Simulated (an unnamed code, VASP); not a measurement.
# C: VASP beside the unnamed code

File INCAR:

```
  PREC = Accurate
  ENCUT = 520
  EDIFF = 1E-6
  ISMEAR = 1
  SIGMA = 0.03
  LREAL = False
  LASPH = True
  NELM = 60
  ALGO = Normal
  ISIF = 2
  LWAVE = False
  LCHARG = True
  GGA = CA
  LELF = True
  LVHAR = True
  NBANDS = 16
```

File KPOINTS:

```
regular mesh
0
Gamma
  15 15 5
```

Contents of POSCAR:

```
C
1.0
    2.4449954633      0.0000000000      0.0000000000
   -1.2224977317      2.1174281834      0.0000000000
    0.0000000000      0.0000000000      6.6104633561
C
4
Direct
    1.0000000000      1.0000000000      0.2500000000
    0.0000000000      0.0000000000      0.7500000000
    0.3333333333      0.6666666667      0.2500000000
    0.6666666667      0.3333333333      0.7500000000
```

Input for the unnamed code:

```yaml
crystal:
  lattice:
    - [2.4449954633, 0.0, 0.0]
    - [-1.2224977317, 2.1174281834, 0.0]
    - [0.0, 0.0, 6.6104633561]
  atoms:
    - { symbol: C, position: [1.0, 1.0, 0.25] }
    - { symbol: C, position: [0.0, 0.0, 0.75] }
    - { symbol: C, position: [0.3333333333, 0.6666666667, 0.25] }
    - { symbol: C, position: [0.6666666667, 0.3333333333, 0.75] }
hamiltonian:
  xc: lda
  pseudopotentials:
    kind: paw
    paw:
      C: "pseudopotentials/C.paw"
basis:
  ecutwfc: 420
  fft_grid_basis: typed
kpoints:
  mp_grid: { grid: [15, 15, 5], shift: [0, 0, 0] }
magnetization:
  spin_polarized: false
scf:
  occupations: { method: cold, width: 0.03 }
  lower_state_search: "off"
output:
  stress: true
```

Alike in both runs: task single point; functional LDA; k mesh 15 × 15 × 5; no spin polarisation.

```csv
,VASP,unnamed code
version,VASP 6.6.1,unnamed code
potentials or method,"VASP PAW LDA potentials, release 64 (C), cutoff 520 eV","plane waves (420 eV) with PAW, scalar-relativistic"
occupations,"methfessel-paxton of order 1, width 0.03 eV","cold, width 0.03 eV"
valence electrons in the cell,16,16
```

|  | VASP | unnamed code | unnamed code less VASP |
| --- | --- | --- | --- |
| pressure (GPa) | 0.8 | 0.0 | -0.82 |
| traceless stress, the component that is largest in VASP (GPa) | -0.84 | 0.10 | +0.941 |

LDA's correlation is that of Perdew and Zunger in VASP and of Perdew and Wang (1992) in the unnamed code.

Run times:

|  | VASP | unnamed code |
| --- | --- | --- |
| wall time | not given | 0.89 s |
| run on | 1 core | 2 threads |
| processor | Intel Xeon 8259CL | Arm Neoverse V1 |
| launch command | `mpirun -np 1 vasp_std > vasp.out` | `dft run input.yaml --threads 2 --pin off --max-ram 5120MiB --backend cpu --events-out ev --progress --plain --runs-dir out` |

Each run was timed once on a host shared with other jobs, which can slow it. A run may also have computed things that aren't shown. The unnamed code was a development build. These times show the scale of the cost.
